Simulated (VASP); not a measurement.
# AlH2 (P6/mmm) in VASP: notebook

The runs below take AlH2 through relaxation of cell and atoms, single point, with PBE.

Everything below comes from runs of VASP 6.6.1. Logs are shortened: lines on timing, memory, paths and dates and some standing lists are left out, and cuts for length are marked.

## Step 1: The cell of the first run

Symmetry: P6/mmm, No. 191, hexagonal system. Conventional cell: a = 2.802 Å, b = 2.802 Å, c = 3.141 Å, α = 90.00°, β = 90.00°, γ = 120.00°. Al (site symmetry 6/mmm) has 12 H at 2.25 Å and 6 Al at 2.80 Å within 3.0 Å. H (site symmetry -6m2) has 3 H at 1.62 Å and 6 Al at 2.25 Å within 2.3 Å.

The cell was generated, and may not be a known phase.

## Step 2: Relaxation of cell and atoms, PBE

Input file INCAR:

```
SYSTEM = AlH2
PREC     = Accurate       ! precision mode
ENCUT    = 500            ! plane-wave cutoff, eV
EDIFF    = 1E-7           ! SCF threshold, eV
ISMEAR   = 0              ! smearing method
SIGMA    = 0.1            ! smearing width, eV
LREAL    = .FALSE.        ! projectors in reciprocal space
LASPH    = .TRUE.         ! aspherical terms in the spheres
NELM     = 120            ! most SCF steps
ALGO     = Normal         ! electronic algorithm
ISIF     = 3              ! what is computed and relaxed
LWAVE    = .FALSE.        ! write WAVECAR
LCHARG   = .FALSE.        ! write CHGCAR
GGA      = PE             ! functional
IBRION   = 2              ! ionic algorithm
NSW      = 100            ! ionic steps
EDIFFG   = -0.01          ! ionic threshold
GGA_COMPAT= .FALSE.      
NELMIN   = 4
```

Input file KPOINTS:

```
Automatic mesh
0
G
  18 18 14
  0 0 0
```

Input file POSCAR:

```
AlH2
1.0
    2.8019046590      0.0000000000      0.0000000000
   -1.4009523295      2.4265206137      0.0000000000
    0.0000000000      0.0000000000      3.1407706386
Al H
1 2
Direct
    0.0000000000      0.0000000000      0.0000000000
    0.6666666667      0.3333333333      0.5000000000
    0.3333333333      0.6666666667      0.5000000000
```

Potentials or basis: VASP PAW PBE potentials, release 64 (Al, H).

On the command line:

```console
cat potpaw_PBE.64/Al/POTCAR potpaw_PBE.64/H/POTCAR > POTCAR
mpirun -np 1 vasp_std > vasp.out
```

OUTCAR:

```text
SYSTEM = AlH2
   PREC = Accurate
   ENCUT = 500
   EDIFF = 1E-7
   ISMEAR = 0
   LREAL = .FALSE.
   LASPH = .TRUE.
   NELM = 120
   ISIF = 3
   GGA = PE
   IBRION = 2
   NSW = 100
   EDIFFG = -0.01
   NELMIN = 4

 ion  position               nearest neighbor table
   1  0.000  0.000  0.000-
   2  0.667  0.333  0.500-
   3  0.333  0.667  0.500-

  LATTYP: Found a hexagonal cell.
 ALAT       =     2.8019046590
 C/A-ratio  =     1.1209412956

  Lattice vectors:

 A1 = (   2.8019046590,   0.0000000000,   0.0000000000)
 A2 = (  -1.4009523295,   2.4265206137,   0.0000000000)
 A3 = (   0.0000000000,   0.0000000000,   3.1407706386)

Analysis of symmetry for initial positions (statically):
=====================================================================
 Subroutine PRICEL returns:
 Original cell was already a primitive cell.

 Routine SETGRP: Setting up the symmetry group for a
 hexagonal supercell.

 Subroutine GETGRP returns: Found 24 space group operations
 (whereof 24 operations were pure point group operations)
 out of a pool of 24 trial point group operations.

The static configuration has the point symmetry D_6h.

Analysis of symmetry for dynamics (positions and initial velocities):
=====================================================================
 Subroutine PRICEL returns:
 Original cell was already a primitive cell.

 Routine SETGRP: Setting up the symmetry group for a
 hexagonal supercell.

 Subroutine GETGRP returns: Found 24 space group operations
 (whereof 24 operations were pure point group operations)
 out of a pool of 24 trial point group operations.

The dynamic configuration has the point symmetry D_6h.

 Subroutine INISYM returns: Found 24 space group operations
 (whereof 24 operations are pure point group operations),
 and found     1 'primitive' translations

----------------------------------------------------------------------------------------

                                     Primitive cell

  volume of cell :      21.3537

  direct lattice vectors                    reciprocal lattice vectors
     2.801904659  0.000000000  0.000000000     0.356900081  0.206056358  0.000000000
    -1.400952329  2.426520614  0.000000000     0.000000000  0.412112716  0.000000000
     0.000000000  0.000000000  3.140770639     0.000000000  0.000000000  0.318393196

  length of vectors
     2.801904659  2.801904659  3.140770639     0.412112716  0.412112716  0.318393196

  position of ions in fractional coordinates (direct lattice)
     0.000000000  0.000000000  0.000000000
     0.666666667  0.333333333  0.500000000
     0.333333333  0.666666667  0.500000000

  ion indices of the primitive-cell ions
   primitive index   ion index
                 1           1
                 2           2
                 3           3

----------------------------------------------------------------------------------------

 KPOINTS: Automatic mesh

Automatic generation of k-mesh.
 Grid dimensions read from file:
 generate k-points for:   18   18   14

 Generating k-lattice:

  Cartesian coordinates                     Fractional coordinates (reciprocal lattice)
     0.019827782  0.011447575  0.000000000     0.055555556  0.000000000  0.000000000
     0.000000000  0.022895151  0.000000000     0.000000000  0.055555556  0.000000000
     0.000000000  0.000000000  0.022742371     0.000000000  0.000000000  0.071428571

  Length of vectors
     0.022895151  0.022895151  0.022742371

  Shift w.r.t. Gamma in fractional coordinates (k-lattice)
     0.000000000  0.000000000  0.000000000

 Subroutine IBZKPT returns following result:
 ===========================================

 Found    296 irreducible k-points:

 Following reciprocal coordinates:
            Coordinates               Weight
  0.000000  0.000000  0.000000      1.000000
  0.055556  0.000000  0.000000      6.000000
  0.111111  0.000000  0.000000      6.000000
  0.166667  0.000000  0.000000      6.000000
  0.222222  0.000000  0.000000      6.000000
  0.277778  0.000000  0.000000      6.000000
[... 16 lines left out ...]
  0.333333  0.111111  0.000000     12.000000
  0.388889  0.111111  0.000000     12.000000
 [... further k-points ...]
   k-points           NKPTS =    296   k-points in BZ     NKDIM =    296   number of bands    NBANDS=      6
   number of dos      NEDOS =    301   number of ions     NIONS =      3
   total plane-waves  NPLWV =   9600
   dimension x,y,z NGX =    20 NGY =   20 NGZ =   24
   dimension x,y,z NGXF=    40 NGYF=   40 NGZF=   48
   ions per type =               1   2
   NGX,Y,Z   is equivalent  to a cutoff of  11.87, 11.87, 12.70 a.u.
   NGXF,Y,Z  is equivalent  to a cutoff of  23.73, 23.73, 25.41 a.u.
 SYSTEM =  AlH2
   PREC   = accura    normal or accurate (medium, high low for compatibility)
   ISTART =      0    job   : 0-new  1-cont  2-samecut
   ICHARG =      2    charge: 1-file 2-atom 10-const
   ISPIN  =      1    spin polarized calculation?
   LNONCOLLINEAR =      F non collinear calculations
   LSORBIT =      F    spin-orbit coupling
   LASPH  =      T    aspherical Exc in radial PAW
   ENCUT  =  500.0 eV  36.75 Ry    6.06 a.u.   5.11  5.11  5.73*2*pi/ulx,y,z
   NELM   =    120;   NELMIN=  4; NELMDL= -5     # of ELM steps
   EDIFF  = 0.1E-06   stopping-criterion for ELM
   LREAL  =      F    real-space projection
   EDIFFG = -.1E-01   stopping-criterion for IOM
   NSW    =    100    number of steps for IOM
   IBRION =      2    ionic relax: 0-MD 1-quasi-New 2-CG
   NFREE  =      1    steps in history (QN), initial steepest desc. (CG)
   ISIF   =      3    stress and relaxation
   ISYM   =      2    0-nonsym 1-usesym 2-fastsym
   POTIM  = 0.5000    time-step for ionic-motion
   TEBEG  =    0.0;   TEEND  =   0.0 temperature during run
   PSTRESS=    0.0 pullay stress
   NELECT =       5.0000    total number of electrons
   NUPDOWN=      -1.0000    fix difference up-down
   EMIN   =  10.00;   EMAX   =-10.00  energy-range for DOS
   EFERMI =   0.00;   METHOD = LEGACY
   ISMEAR =     0;   SIGMA  =   0.10  broadening in eV -4-tet -1-fermi 0-gaus
   EFERMI_NEDOS =   21; number of points for ismear=-14 and -15
   IALGO  =     38    algorithm
   IMIX   =      4    mixing-type and parameters
     AMIX     =   0.40;   BMIX     =  1.00
     AMIX_MAG =   1.60;   BMIX_MAG =  1.00
  volume/ion in A,a.u.               =       7.12        48.03
  Fermi-wavevector in a.u.,A,eV,Ry     =   1.009037  1.906803 13.852842  1.018155
  Thomas-Fermi vector in A             =   2.141940
   LORBIT       =      0    0 simple, 1 ext, 2 COOP (PROOUT), +10 PAW based schemes
   GGA     = PE    functional components
   LHFCALC =     F    Hartree Fock is set to
   AEXX    =    0.0000 exact exchange contribution
   IVDW    =     0    specifies the selected vdW correction
   LEPSILON=     F    determine dielectric tensor
   LRPA    =     F    only Hartree local field effects (RPA)
 conjugate gradient relaxation of ions
 non-spin polarized calculation
 Gauss-broadening in eV      SIGMA  =   0.10
  energy-cutoff  :      500.00
  volume of cell :       21.35
 maximum number of plane-waves:       553
   NGX = 11   NGY = 11   NGZ = 11

--------------------------------------- Ionic step        1  -------------------------------------------

 number of electron       5.0000000 magnetization

 Free energy of the ion-electron system (eV)
  ---------------------------------------------------
  ext. energy  EPLUGINS =         0.00000000
  ---------------------------------------------------
  free energy    TOTEN  =        -8.51736813 eV

  energy without entropy =       -8.51402246  energy(sigma->0) =       -8.51569530

------------------------ aborting loop because EDIFF is reached ----------------------------------------

  FORCE on cell =-STRESS in cart. coord.  units (eV):
  Direction    XX          YY          ZZ          XY          YZ          ZX
  --------------------------------------------------------------------------------------
  -------------------------------------------------------------------------------------
  Total        0.1774123      0.1774123     -0.0211673      0.0000000      0.0000000      0.0000000
  in kB       13.3113121     13.3113121     -1.5881893      0.0000000      0.0000000      0.0000000
  external PRESSURE =       8.3448117 kB  Pullay stress =       0.0000000 kB
[... 92 lines left out ...]
  FREE ENERGIE OF THE ION-ELECTRON SYSTEM (eV)
  ---------------------------------------------------
  free  energy   TOTEN  =        -8.5187680950 eV

  energy  without entropy=       -8.5150644439  energy(sigma->0) =       -8.51691627

[... ionic steps 4 to 15 ...]

--------------------------------------- Ionic step       16  -------------------------------------------

 number of electron       4.9999999 magnetization

------------------------ aborting loop because EDIFF is reached ----------------------------------------

  FORCE on cell =-STRESS in cart. coord.  units (eV):
  Direction    XX          YY          ZZ          XY          YZ          ZX
  --------------------------------------------------------------------------------------
  -------------------------------------------------------------------------------------
  Total       -0.0307263     -0.0307263     -0.0292065      0.0000000      0.0000000      0.0000000
  in kB       -2.2869644     -2.2869644     -2.1738456      0.0000000      0.0000000      0.0000000
  external PRESSURE =      -2.2492581 kB  Pullay stress =       0.0000000 kB
[... 59 lines left out ...]
  energy  without entropy=       -8.5404130218  energy(sigma->0) =       -8.54178592

--------------------------------------- Ionic step       18  -------------------------------------------

 number of electron       4.9999999 magnetization

 Free energy of the ion-electron system (eV)
  ---------------------------------------------------
  ext. energy  EPLUGINS =         0.00000000
  ---------------------------------------------------
  free energy    TOTEN  =        -8.54318112 eV

  energy without entropy =       -8.54042642  energy(sigma->0) =       -8.54180377

 E-fermi :   7.2527     XC(G=0): -10.5774

 val. band max:        7.2456895662   @ k =   0.3889   0.0556   0.2857
 cond. band min:       7.2615646828   @ k =   0.2222   0.1667   0.1429
 fundamental gap:      0.0158751167
 Fermi energy:         7.2527212801

 k-point     1 :       0.0000    0.0000    0.0000
  band No.  band energies     occupation
      1      -6.1954      2.00000
      2      11.0744      0.00000
      3      11.2628      0.00000
      4      12.6785      0.00000
      5      16.3899      0.00000
      6      16.4408      0.00000

 k-point     2 :       0.0556    0.0000    0.0000
  band No.  band energies     occupation
      1      -6.1271      2.00000
      2      10.8490      0.00000
      3      11.1334      0.00000
      4      12.7404      0.00000
      5      14.7031      0.00000
      6      15.4888      0.00000
[... 190 lines left out ...]
 k-point    24 :       0.3889    0.1111    0.0000
  band No.  band energies     occupation
      1      -1.8258      2.00000
      2       0.9838      2.00000
      3       7.2218      1.33778
      4      14.0349      0.00000
      5      14.8951      0.00000
      6      16.8311      0.00000

 [... further k-points ...]

------------------------ aborting loop because EDIFF is reached ----------------------------------------

  FORCE on cell =-STRESS in cart. coord.  units (eV):
  Direction    XX          YY          ZZ          XY          YZ          ZX
  --------------------------------------------------------------------------------------
  -------------------------------------------------------------------------------------
  Total       -0.0137871     -0.0137871     -0.0206789      0.0000000      0.0000000      0.0000000
  in kB       -1.0274343     -1.0274343     -1.5410245      0.0000000      0.0000000      0.0000000
  external PRESSURE =      -1.1986311 kB  Pullay stress =       0.0000000 kB
[... 18 lines left out ...]
  FREE ENERGIE OF THE ION-ELECTRON SYSTEM (eV)
  ---------------------------------------------------
  free  energy   TOTEN  =        -8.5431811188 eV

  energy  without entropy=       -8.5404264202  energy(sigma->0) =       -8.54180377

 reached required accuracy - stopping structural energy minimisation
```

It took 2.9 min on 1 thread of Intel Xeon 8481C, shared host; peak memory 0.15 GiB.

Results:

```yaml
Free_energy: -8.5432 eV
Relaxed_volume: 7.17 Å³/atom
Relaxed_cell: a = 2.952 Å, b = 2.952 Å, c = 2.849 Å, α = 90.00°, β = 90.00°, γ = 120.00°
Space_group_after_relaxing_to_0.1_Å: P6/mmm (No. 191)
Energy_gained_by_relaxing: 8.6 meV/atom
Ionic_steps: 18
Pressure_after_relaxing: -0.1 GPa
Band_gap_on_the_k_mesh: zero (an odd number of electrons rules out a gap without spin polarisation)
```

Step by step:
```
step  energy change (eV)  largest force (eV/Å)  pressure (GPa)  volume (Å³)
   1              0.0000                0.0000            0.83        21.35
   2             -0.0008                0.0000            0.33        21.47
   3             -0.0014                0.0000           -0.42        21.65
   4             -0.0015                0.0000           -0.70        21.72
   5             -0.0024                0.0000           -0.77        21.73
   6             -0.0059                0.0000           -1.03        21.78
   7             -0.0137                0.0000           -1.49        21.88
   8             -0.0194                0.0000           -2.30        22.03
   9             -0.0207                0.0000           -1.94        21.94
  10             -0.0249                0.0000           -0.93        21.69
  11             -0.0191                0.0000            1.42        21.18
  12             -0.0256                0.0000           -0.49        21.59
  13             -0.0257                0.0000            0.01        21.47
  14             -0.0258                0.0000           -0.21        21.52
  15             -0.0258                0.0000           -0.25        21.53
  16             -0.0258                0.0000           -0.22        21.53
  17             -0.0258                0.0000           -0.20        21.52
  18             -0.0258                0.0000           -0.12        21.50
```

Final structure:
```
Al H
1.0
     2.95196    0.00000    0.00000
    -1.47598    2.55647    0.00000
     0.00000    0.00000    2.84890
Al H
1 2
Direct
  0.00000 0.00000 0.00000
  0.66667 0.33333 0.50000
  0.33333 0.66667 0.50000
```

Caveat: an odd number of electrons without spin polarisation forces a metal; a magnetic or distorted state may lie lower.

## Step 3: Single point, PBE

This run uses another cell than the first one, of 8.94 Å³/atom.

Input file INCAR:

```
PREC = Accurate
ENCUT = 500
EDIFF = 1E-6
ISMEAR = 0
SIGMA = 0.1
LREAL = F
LASPH = T
NELM = 120
ALGO = Normal
ISIF = 2
LWAVE = F
LCHARG = F
GGA = PE
NBANDS = 10
GGA_COMPAT = F
```

Input file KPOINTS:

```
regular mesh
0
Gamma
  6 6 6
```

Input file POSCAR:

```
AlH2
1.0
    3.0022704500      0.0000000000      0.0000000000
   -1.5011352200      2.6000424800      0.0000000000
    0.0000000000      0.0000000000      3.4351791500
Al H
1 2
Direct
    0.0000000000      0.0000000000      0.0000000000
    0.6666666700      0.3333333300      0.5000000000
    0.3333333300      0.6666666700      0.5000000000
```

Potentials or basis: VASP PAW PBE potentials, release 64 (Al, H).

On the command line:

```console
cat potpaw_PBE.64/Al/POTCAR potpaw_PBE.64/H/POTCAR > POTCAR
mpirun -np 1 vasp_std > vasp.out
```

It took 4.7 s on 1 thread of Intel Xeon 8481C, shared host; peak memory 0.14 GiB.

Results (log left out):

```
Free energy            : -8.2393 eV
Pressure               : -12.4 GPa
Band gap on the k mesh : zero (an odd number of electrons rules out a gap without spin polarisation)
```

Stress tensor (GPa, compression positive):
```
-12.85   0.00   0.00
  0.00 -12.85   0.00
  0.00   0.00 -11.52
```

Levels at points of the mesh, in eV from the Fermi level:
```csv
k point,band 1,band 2,band 3,band 4,band 5,band 6,band 7
"(0.00, 0.00, 0.00)",-11.56,-0.23,1.75,4.97,9.88,9.88,10.37
"(0.50, 0.00, 0.00)",-6.92,-5.54,2.97,3.76,5.25,6.36,6.98
"(0.00, 0.00, 0.50)",-9.31,-7.42,5.50,9.55,11.54,11.54,12.21
"(0.50, 0.00, 0.50)",-5.10,-3.14,-2.33,-1.79,4.99,7.26,9.12
```

Caveat: the k points lie up to 0.40 Å⁻¹ apart, too coarse for converged energies and pressures of a metal; an odd number of electrons without spin polarisation forces a metal; a magnetic or distorted state may lie lower.

The gap in the log of VASP goes by the Fermi energy; the results here count the filled bands.